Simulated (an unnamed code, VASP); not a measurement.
# Two plane-wave programs on ZnFe

The input POSCAR:

```
ZnFe
1.0
    0.0000000000      2.4285600000      2.4285600000
    2.4285600000      0.0000000000      2.4285600000
    2.4285600000      2.4285600000      0.0000000000
Fe Zn
1 1
Direct
    0.0000000000      0.0000000000      0.0000000000
    0.5000000000      0.5000000000      0.5000000000
```

File INCAR.step1:

```
SYSTEM = ZnFe
PREC = Accurate
ENCUT = 660
ISMEAR = -1
SIGMA = 0.1
LREAL = .False.
LASPH = .True.
NELM = 120
NBANDS = 17
GGA = PE
ALGO = Normal
EDIFF = 1E-5
LWAVE = .True.
LCHARG = .False.
GGA_COMPAT = .False.
```

File INCAR.step2:

```
SYSTEM = ZnFe
PREC = Accurate
ENCUT = 660
EDIFF = 1E-6
ISMEAR = -1
SIGMA = 0.1
LREAL = .False.
LASPH = .True.
NELM = 120
ALGO = Normal
ISIF = 2
LWAVE = .False.
LCHARG = .True.
METAGGA = R2SCAN
LMIXTAU = .True.
LELF = .True.
LVHAR = .True.
NBANDS = 17
ISTART = 1
GGA_COMPAT = .False.
```

KPOINTS

```
Automatic mesh
0
Gamma
  6 6 6
  0 0 0
```

Input for the unnamed code:

```yaml
crystal:
  lattice:
    - [0.0, 2.42856, 2.42856]
    - [2.42856, 0.0, 2.42856]
    - [2.42856, 2.42856, 0.0]
  atoms:
    - { symbol: Fe, position: [0.0, 0.0, 0.0] }
    - { symbol: Zn, position: [0.5, 0.5, 0.5] }
  symmetry: { tolerance: 0.0003 }
kpoints:
  mp_grid: { grid: [6, 6, 6], shift: [0, 0, 0] }
magnetization:
  spin_polarized: false
scf:
  occupations: { method: fermi_dirac }
hamiltonian:
  pseudopotentials: { kind: paw }
  xc: r2scan
basis:
  ecutwfc: 500
output:
  forces: true
  stress: true
  eigenvalues: true
```

Alike in both runs: task single point; functional r2SCAN; k mesh 6 × 6 × 6; no spin polarisation.

|  | VASP | unnamed code |
| --- | --- | --- |
| version | VASP 6.6.1 | unnamed code |
| potentials or method | VASP PAW PBE potentials, release 64 (Fe, Zn) | PAW plane waves |
| plane-wave cutoff (eV) | 660 | 500 |
| occupations | fermi-dirac, width 0.1 eV | fermi-dirac |
| valence electrons in the cell | 20 | 28 |

The unnamed code gave:

```
gap on the k mesh at the Fermi level (eV) : none
pressure (GPa)                            : -7.6
```

**Question.** What did VASP give for the same quantities?

**Answer.** gap on the k mesh at the Fermi level (eV): none; pressure (GPa): -7.1.

VASP's potentials were made for PBE, not for r2SCAN. A gap of «none» marks a metal or a gap that the smearing closes. VASP's potentials hold 20 valence electrons a cell and the unnamed code's 28, so a difference there can come from the potentials and not from the codes.

The k mesh is coarse, so the values compare programs but aren't converged.
